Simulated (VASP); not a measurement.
A run of VASP 6.6.1:

The input INCAR:

```
ALGO     = Normal         # electronic algorithm
EDIFF    = 1E-6           # SCF threshold, eV
ENCUT    = 500            # plane-wave cutoff, eV
GGA      = PS             # functional
GGA_COMPAT= False        
ISIF     = 2              # what is computed and relaxed
ISMEAR   = -1             # smearing method
LASPH    = True           # aspherical terms in the spheres
LCHARG   = False          # write CHGCAR
LREAL    = False          # projectors in reciprocal space
LWAVE    = False          # write WAVECAR
NBANDS   = 22             # bands
NELM     = 120            # most SCF steps
PREC     = Accurate       # precision mode
SIGMA    = 0.03           # smearing width, eV
```

Contents of KPOINTS:

```
k-points
0
Gamma
  6 6 4
```

POSCAR

```
Al2SbP3
1.0
    4.6547457218     -2.3950194799      0.4933201189
    4.6547457218      2.3950194799      0.4933201189
   -3.9583836292      0.0000000000      4.5325661553
Al Sb P
2 1 3
Direct
    0.5450485950      0.5450485950      0.7743592333
    0.4202192440      0.4202192440      0.1026658583
    0.0891570767      0.0891570767      0.5986969003
    0.7228802854      0.7228802854      0.2635108561
    0.9674733182      0.9674733182      0.9619304571
    0.2552214907      0.2552214907      0.2988366950
```

Potentials or basis: VASP PAW PBE potentials, release 64 (Al, Sb, P).

The run is started by

```sh
$ cat potpaw_PBE.64/Al/POTCAR potpaw_PBE.64/Sb/POTCAR potpaw_PBE.64/P/POTCAR > POTCAR
$ mpirun -np 1 vasp_std > vasp.out
```

Hardware: 1 thread of Intel(R) Xeon(R) Platinum 8375C CPU @ 2.90GHz (Ice Lake), with other jobs on the host.

Estimate the wall time of this run.

Wall time 2.8 min on 1 thread of Intel(R) Xeon(R) Platinum 8375C CPU @ 2.90GHz (Ice Lake), with other jobs on the host, peak memory 0.31 GiB. Counts: scf iterations 13, k points 47.
